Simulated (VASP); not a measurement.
Wanted: the native input for a VASP 6.6.1 run.

* Task: single point
* Functional: LDA
* Potentials or basis: VASP PAW LDA potentials, release 64 (Na_sv, H, F)
* Cutoff: 1130 eV
* k mesh: 7 × 7 × 7
* Occupations: fermi-dirac, width 0.03 eV
* Spin: no spin polarisation
* Dipole correction: no
* Further INCAR settings: ALGO = Normal; EDIFF = 1e-06; NBANDS = 20

The structure of NaHF2 lies in POSCAR:

```
NaHF2
1.0
    1.6972920983      0.9799320498      4.5708320076
   -1.6972920983      0.9799320498      4.5708320076
    0.0000000000     -1.9598640997      4.5708320076
Na H F
1 1 2
Direct
    0.0000000000      0.0000000000      0.0000000000
    0.5082918820      0.5082918820      0.5082918820
    0.5746269380      0.5746269380      0.5746269380
    0.4170811800      0.4170811800      0.4170811800
```

This cell differs from its parent crystal: shortest bond scaled by 0.8.

One way to write it, as run:

INCAR

```
ALGO = Normal
EDIFF = 1E-6
ENCUT = 1130
GGA = CA
GGA_COMPAT = F
ISIF = 2
ISMEAR = -1
LASPH = T
LCHARG = T
LELF = T
LREAL = F
LVHAR = T
LWAVE = F
NBANDS = 20
NELM = 120
PREC = Accurate
SIGMA = 0.03
```

KPOINTS

```
k-points
0
Gamma
  7 7 7
```

Potentials or basis: VASP PAW LDA potentials, release 64 (Na_sv, H, F).

Command:

```bash
$ cat potpaw_LDA.64/Na_sv/POTCAR potpaw_LDA.64/H/POTCAR potpaw_LDA.64/F/POTCAR > POTCAR
$ mpirun -np 1 vasp_std > vasp.out
```

Results of the run:

```yaml
Pressure: 6.9 GPa
Largest_force: 7.271 eV/Å
Band_gap_on_the_k_mesh: 6.25 eV (least direct gap 6.32 eV)
```

Caveat: the cell differs from its parent crystal (shortest bond scaled by 0.8); the stress differs along the axes, from -2 to 25 GPa; forces of over 1 eV/Å act on the atoms, so gaps and moduli don't describe the material at rest.

Run time: 5.1 min on 1 thread of AMD EPYC 7R43 64-Core Processor (Zen 3), with other jobs on the host, peak memory 0.34 GiB.
